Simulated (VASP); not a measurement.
# ScGa2N3 (P4/mmm) in VASP: single point with PBE

Aim: the single point of ScGa2N3 with PBE.

Program: VASP 6.6.1. These are calculated values, not measurements. Logs are shortened: lines on timing, memory, paths and dates and some standing lists are left out, and cuts for length are marked.

### 1 The cell of the first run

The structure is tetragonal, space group P4/mmm (No. 123). Conventional cell: a = 5.462 Å, b = 5.462 Å, c = 5.240 Å, α = 90.00°, β = 90.00°, γ = 90.00°. Within 2.8 Å of Sc (site symmetry 4/mmm) lie 2 N at 2.05 Å and 4 Ga at 2.73 Å. Within 3.6 Å of Ga (site symmetry mmm) lie 2 Sc at 2.73 Å and 4 N at 3.41 Å. N (site symmetry 4mm) has 1 N at 1.15 Å within 1.5 Å. Within 5.0 Å of N (site symmetry 4/mmm) lie 8 Ga at 3.78 Å and 8 N at 3.90 Å and 8 Sc at 4.67 Å.

The cell was generated, and may not be a known phase.

### 2 Single point, PBE

Contents of INCAR:

```
SYSTEM = ScGa2N3
  PREC = Accurate
  ENCUT = 600
  EDIFF = 1E-6
  ISMEAR = 0
  SIGMA = 0.15
  LREAL = .FALSE.
  LASPH = .TRUE.
  NELM = 120
  ALGO = Normal
  ISIF = 2
  LWAVE = .FALSE.
  LCHARG = .TRUE.
  GGA = PE
  LELF = .TRUE.
  LVHAR = .TRUE.
  NBANDS = 35
  GGA_COMPAT = .FALSE.
```

Contents of KPOINTS:

```
Automatic mesh
0
G
  3 3 3
  0 0 0
```

Contents of POSCAR:

```
ScGa2N3
1.0
    5.4616650023      0.0000000000      0.0000000000
    0.0000000000      5.4616650023      0.0000000000
    0.0000000000      0.0000000000      5.2402148540
Sc Ga N
1 2 3
Direct
    0.0000000000      0.0000000000      0.0000000000
    0.0000000000      0.5000000000      0.0000000000
    0.5000000000      0.0000000000      0.0000000000
    0.0000000000      0.0000000000      0.6093482876
    0.0000000000      0.0000000000      0.3906517124
    0.5000000000      0.5000000000      0.5000000000
```

Potentials or basis: VASP PAW PBE potentials, release 64 (Sc_sv, Ga_d, N).

Launch:

```sh
$ cat potpaw_PBE.64/Sc_sv/POTCAR potpaw_PBE.64/Ga_d/POTCAR potpaw_PBE.64/N/POTCAR > POTCAR
$ mpirun -np 1 vasp_std > vasp.out
```

OUTCAR:

```text
SYSTEM = ScGa2N3
   PREC = Accurate
   ENCUT = 600
   EDIFF = 1E-6
   ISMEAR = 0
   LREAL = .FALSE.
   LASPH = .TRUE.
   NELM = 120
   ISIF = 2
   GGA = PE

 ion  position               nearest neighbor table
   1  0.000  0.000  0.000-   4 2.05   5 2.05   2 2.73   3 2.73   2 2.73   3 2.73
   2  0.000  0.500  0.000-   1 2.73   1 2.73
   3  0.500  0.000  0.000-   1 2.73   1 2.73
   4  0.000  0.000  0.609-   5 1.15   1 2.05
   5  0.000  0.000  0.391-   4 1.15   1 2.05
   6  0.500  0.500  0.500-

  LATTYP: Found a simple tetragonal cell.
 ALAT       =     5.4616650023
 C/A-ratio  =     0.9594537292

  Lattice vectors:

 A1 = (   5.4616650023,   0.0000000000,   0.0000000000)
 A2 = (   0.0000000000,   5.4616650023,   0.0000000000)
 A3 = (   0.0000000000,   0.0000000000,   5.2402148540)

Analysis of symmetry for initial positions (statically):
=====================================================================
 Subroutine PRICEL returns:
 Original cell was already a primitive cell.

 Routine SETGRP: Setting up the symmetry group for a
 simple tetragonal supercell.

 Subroutine GETGRP returns: Found 16 space group operations
 (whereof 16 operations were pure point group operations)
 out of a pool of 16 trial point group operations.

The static configuration has the point symmetry D_4h.

Analysis of symmetry for dynamics (positions and initial velocities):
=====================================================================
 Subroutine PRICEL returns:
 Original cell was already a primitive cell.

 Routine SETGRP: Setting up the symmetry group for a
 simple tetragonal supercell.

 Subroutine GETGRP returns: Found 16 space group operations
 (whereof 16 operations were pure point group operations)
 out of a pool of 16 trial point group operations.

The dynamic configuration has the point symmetry D_4h.

 Subroutine INISYM returns: Found 16 space group operations
 (whereof 16 operations are pure point group operations),
 and found     1 'primitive' translations

----------------------------------------------------------------------------------------

                                     Primitive cell

  volume of cell :     156.3145

  direct lattice vectors                    reciprocal lattice vectors
     5.461665002  0.000000000  0.000000000     0.183094349  0.000000000  0.000000000
     0.000000000  5.461665002  0.000000000     0.000000000  0.183094349  0.000000000
     0.000000000  0.000000000  5.240214854     0.000000000  0.000000000  0.190831870

  length of vectors
     5.461665002  5.461665002  5.240214854     0.183094349  0.183094349  0.190831870

  position of ions in fractional coordinates (direct lattice)
     0.000000000  0.000000000  0.000000000
     0.000000000  0.500000000  0.000000000
     0.500000000  0.000000000  0.000000000
     0.000000000  0.000000000  0.609348288
     0.000000000  0.000000000  0.390651712
     0.500000000  0.500000000  0.500000000

  ion indices of the primitive-cell ions
   primitive index   ion index
                 1           1
                 2           2
                 3           3
                 4           4
                 5           5
                 6           6

----------------------------------------------------------------------------------------

 KPOINTS: Automatic mesh

Automatic generation of k-mesh.
 Grid dimensions read from file:
 generate k-points for:    3    3    3

 Generating k-lattice:

  Cartesian coordinates                     Fractional coordinates (reciprocal lattice)
     0.061031450  0.000000000  0.000000000     0.333333333  0.000000000  0.000000000
     0.000000000  0.061031450  0.000000000     0.000000000  0.333333333  0.000000000
     0.000000000  0.000000000  0.063610623     0.000000000  0.000000000  0.333333333

  Length of vectors
     0.061031450  0.061031450  0.063610623

  Shift w.r.t. Gamma in fractional coordinates (k-lattice)
     0.000000000  0.000000000  0.000000000

 Subroutine IBZKPT returns following result:
 ===========================================

 Found      6 irreducible k-points:

 Following reciprocal coordinates:
            Coordinates               Weight
  0.000000  0.000000  0.000000      1.000000
  0.333333  0.000000  0.000000      4.000000
  0.333333  0.333333  0.000000      4.000000
  0.000000  0.000000  0.333333      2.000000
  0.333333  0.000000  0.333333      8.000000
  0.333333  0.333333  0.333333      8.000000
   k-points           NKPTS =      6   k-points in BZ     NKDIM =      6   number of bands    NBANDS=     35
   number of dos      NEDOS =    301   number of ions     NIONS =      6
   total plane-waves  NPLWV =  96768
   dimension x,y,z NGX =    48 NGY =   48 NGZ =   42
   dimension x,y,z NGXF=    96 NGYF=   96 NGZF=   84
   ions per type =               1   2   3
   NGX,Y,Z   is equivalent  to a cutoff of  14.61, 14.61, 13.32 a.u.
   NGXF,Y,Z  is equivalent  to a cutoff of  29.22, 29.22, 26.65 a.u.
 SYSTEM =  ScGa2N3
   PREC   = accura    normal or accurate (medium, high low for compatibility)
   ISTART =      0    job   : 0-new  1-cont  2-samecut
   ICHARG =      2    charge: 1-file 2-atom 10-const
   ISPIN  =      1    spin polarized calculation?
   LNONCOLLINEAR =      F non collinear calculations
   LSORBIT =      F    spin-orbit coupling
   LASPH  =      T    aspherical Exc in radial PAW
   ENCUT  =  600.0 eV  44.10 Ry    6.64 a.u.  10.91 10.91 10.47*2*pi/ulx,y,z
   NELM   =    120;   NELMIN=  2; NELMDL= -5     # of ELM steps
   EDIFF  = 0.1E-05   stopping-criterion for ELM
   LREAL  =      F    real-space projection
   EDIFFG = 0.1E-04   stopping-criterion for IOM
   NSW    =      0    number of steps for IOM
   IBRION =     -1    ionic relax: 0-MD 1-quasi-New 2-CG
   NFREE  =      0    steps in history (QN), initial steepest desc. (CG)
   ISIF   =      2    stress and relaxation
   ISYM   =      2    0-nonsym 1-usesym 2-fastsym
   POTIM  = 0.5000    time-step for ionic-motion
   TEBEG  =    0.0;   TEEND  =   0.0 temperature during run
   PSTRESS=    0.0 pullay stress
   NELECT =      52.0000    total number of electrons
   NUPDOWN=      -1.0000    fix difference up-down
   EMIN   =  10.00;   EMAX   =-10.00  energy-range for DOS
   EFERMI =   0.00;   METHOD = LEGACY
   ISMEAR =     0;   SIGMA  =   0.15  broadening in eV -4-tet -1-fermi 0-gaus
   EFERMI_NEDOS =   21; number of points for ismear=-14 and -15
   IALGO  =     38    algorithm
   IMIX   =      4    mixing-type and parameters
     AMIX     =   0.40;   BMIX     =  1.00
     AMIX_MAG =   1.60;   BMIX_MAG =  1.00
  volume/ion in A,a.u.               =      26.05       175.81
  Fermi-wavevector in a.u.,A,eV,Ry     =   1.134339  2.143590 17.506957  1.286725
  Thomas-Fermi vector in A             =   2.271043
   LORBIT       =      0    0 simple, 1 ext, 2 COOP (PROOUT), +10 PAW based schemes
   GGA     = PE    functional components
   LHFCALC =     F    Hartree Fock is set to
   AEXX    =    0.0000 exact exchange contribution
   IVDW    =     0    specifies the selected vdW correction
   LEPSILON=     F    determine dielectric tensor
   LRPA    =     F    only Hartree local field effects (RPA)
 non-spin polarized calculation
 Gauss-broadening in eV      SIGMA  =   0.15
  energy-cutoff  :      600.00
  volume of cell :      156.31
 maximum number of plane-waves:      5241
 NGX is ok and might be reduce to    48

 number of electron      52.0000006 magnetization

 Free energy of the ion-electron system (eV)
  ---------------------------------------------------
  ext. energy  EPLUGINS =         0.00000000
  ---------------------------------------------------
  free energy    TOTEN  =       -29.49776368 eV

  energy without entropy =      -29.35289630  energy(sigma->0) =      -29.42532999

 E-fermi :   0.2211     XC(G=0):  -7.8091

 val. band max:        0.2182991346   @ k =   0.3333   0.3333   0.0000
 cond. band min:       0.2611203449   @ k =   0.3333   0.3333   0.0000
 fundamental gap:      0.0428212103
 Fermi energy:         0.2210735105

 k-point     1 :       0.0000    0.0000    0.0000
  band No.  band energies     occupation
      1     -48.6956      2.00000
      2     -27.4527      2.00000
      3     -27.4527      2.00000
      4     -27.4256      2.00000
      5     -22.5064      2.00000
      6     -14.5915      2.00000
[... 27 lines left out ...]
     34       4.3482      0.00000
     35       4.3482      0.00000

 k-point     2 :       0.3333    0.0000    0.0000
  band No.  band energies     occupation
      1     -48.6956      2.00000
      2     -27.4562      2.00000
      3     -27.4528      2.00000
      4     -27.4257      2.00000
      5     -22.5061      2.00000
      6     -14.5866      2.00000
[... 27 lines left out ...]
     34       4.2915      0.00000
     35       4.6253      0.00000

 k-point     3 :       0.3333    0.3333    0.0000
  band No.  band energies     occupation
      1     -48.6955      2.00000
      2     -27.4563      2.00000
      3     -27.4563      2.00000
      4     -27.4257      2.00000
      5     -22.5058      2.00000
      6     -14.5839      2.00000
[... 27 lines left out ...]
     34       4.5282      0.00000
     35       5.3339      0.00000

 k-point     4 :       0.0000    0.0000    0.3333
  band No.  band energies     occupation
      1     -48.6956      2.00000
      2     -27.4525      2.00000
      3     -27.4525      2.00000
      4     -27.4473      2.00000
      5     -22.4313      2.00000
      6     -14.5910      2.00000
[... 27 lines left out ...]
     34       3.7940      0.00000
     35       3.8281      0.00000

 k-point     5 :       0.3333    0.0000    0.3333
  band No.  band energies     occupation
      1     -48.6955      2.00000
      2     -27.4560      2.00000
      3     -27.4525      2.00000
      4     -27.4473      2.00000
      5     -22.4311      2.00000
      6     -14.5861      2.00000
[... 27 lines left out ...]
     34       4.1185      0.00000
     35       4.2543      0.00000

 k-point     6 :       0.3333    0.3333    0.3333
  band No.  band energies     occupation
      1     -48.6955      2.00000
      2     -27.4560      2.00000
      3     -27.4560      2.00000
      4     -27.4474      2.00000
      5     -22.4308      2.00000
      6     -14.5834      2.00000
[... 27 lines left out ...]
     34       4.2217      0.00000
     35       4.3383      0.00000

------------------------ aborting loop because EDIFF is reached ----------------------------------------

  FORCE on cell =-STRESS in cart. coord.  units (eV):
  Direction    XX          YY          ZZ          XY          YZ          ZX
  --------------------------------------------------------------------------------------
  -------------------------------------------------------------------------------------
  Total        0.2163998      0.2163998      0.8237562      0.0000000      0.0000000      0.0000000
  in kB        2.2180340      2.2180340      8.4432587      0.0000000      0.0000000      0.0000000
  external PRESSURE =       4.2931089 kB  Pullay stress =       0.0000000 kB

 VOLUME and BASIS-vectors are now :
 -----------------------------------------------------------------------------
  energy-cutoff  :      600.00
  volume of cell :      156.31
      direct lattice vectors                 reciprocal lattice vectors
     5.461665002  0.000000000  0.000000000     0.183094349  0.000000000  0.000000000
     0.000000000  5.461665002  0.000000000     0.000000000  0.183094349  0.000000000
     0.000000000  0.000000000  5.240214854     0.000000000  0.000000000  0.190831870

 POSITION                                       TOTAL-FORCE (eV/Angst)
 -----------------------------------------------------------------------------------
      0.00000      0.00000      0.00000         0.000000     -0.000000      0.000000
      0.00000      2.73083      0.00000         0.000000     -0.000000      0.000000
      2.73083      0.00000      0.00000         0.000000     -0.000000      0.000000
      0.00000      0.00000      3.19312        -0.000000      0.000000      0.818019
      0.00000      0.00000      2.04710         0.000000      0.000000     -0.818019
      2.73083      2.73083      2.62011         0.000000     -0.000000      0.000000
 -----------------------------------------------------------------------------------
    total drift:                                0.000000      0.000000      0.000000

  FREE ENERGIE OF THE ION-ELECTRON SYSTEM (eV)
  ---------------------------------------------------
  free  energy   TOTEN  =       -29.4977636800 eV

  energy  without entropy=      -29.3528962966  energy(sigma->0) =      -29.42532999
```

It took 58 s on 1 thread of Intel Xeon (Emerald Rapids), shared host; peak memory 0.31 GiB.

What came out:

```
Free energy            : -29.4978 eV
Pressure               : 0.4 GPa
Largest force          : 0.818 eV/Å
Band gap on the k mesh : zero (bands 26 and 27 overlap by 0.16 eV)
```

Forces in eV/Å, atoms in the order of the input:
```
Sc   0.000  0.000  0.000
Ga   0.000  0.000  0.000
Ga   0.000  0.000  0.000
N    0.000  0.000  0.818
N    0.000  0.000 -0.818
N    0.000  0.000  0.000
```

Caveat: the k points lie up to 0.40 Å⁻¹ apart; the standard files for N, O and F lose accuracy on very short bonds; semilocal functionals underestimate gaps, and a narrow one can read as zero.

The gap in the log of VASP goes by the Fermi energy; the results here count the filled bands.